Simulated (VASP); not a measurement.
Input of a VASP 6.6.1 run:

INCAR

```
ALGO = Normal
EDIFF = 1E-6
ENCUT = 500
GGA = PE
GGA_COMPAT = F
ISIF = 2
ISMEAR = 0
IVDW = 12
LASPH = T
LCHARG = F
LREAL = F
LWAVE = F
NBANDS = 17
NELM = 120
PREC = Accurate
SIGMA = 0.02
```

File KPOINTS:

```
k-points
0
Gamma
  10 10 10
```

The input POSCAR:

```
PbS
1.0
    0.0000000000      3.0637334272      3.0637334272
    3.0637334272      0.0000000000      3.0637334272
    3.0637334272      3.0637334272      0.0000000000
Pb S
1 1
Direct
    0.0000000000      0.0000000000      0.0000000000
    0.5000000000      0.5000000000      0.5000000000
```

Potentials or basis: VASP PAW PBE potentials, release 64 (Pb_d, S).

Run with:

```console
$ cat potpaw_PBE.64/Pb_d/POTCAR potpaw_PBE.64/S/POTCAR > POTCAR
$ mpirun -np 1 vasp_std > vasp.out
```

What does it give for the pressure?

-3.8 GPa.

Predict the dispersion energy per atom.

-0.317 eV.

Predict the band gap on the k mesh.

0.67 eV.

Caveat: the cell stands under tension; spin-orbit coupling is left out, which moves the levels of the heavy elements. A k mesh can miss the band edges.

The PBE+D3(BJ) single point behind this (2 atoms in its input) took 26 s of wall time on one MPI rank of Intel Xeon 8481C. The host was shared with other jobs.
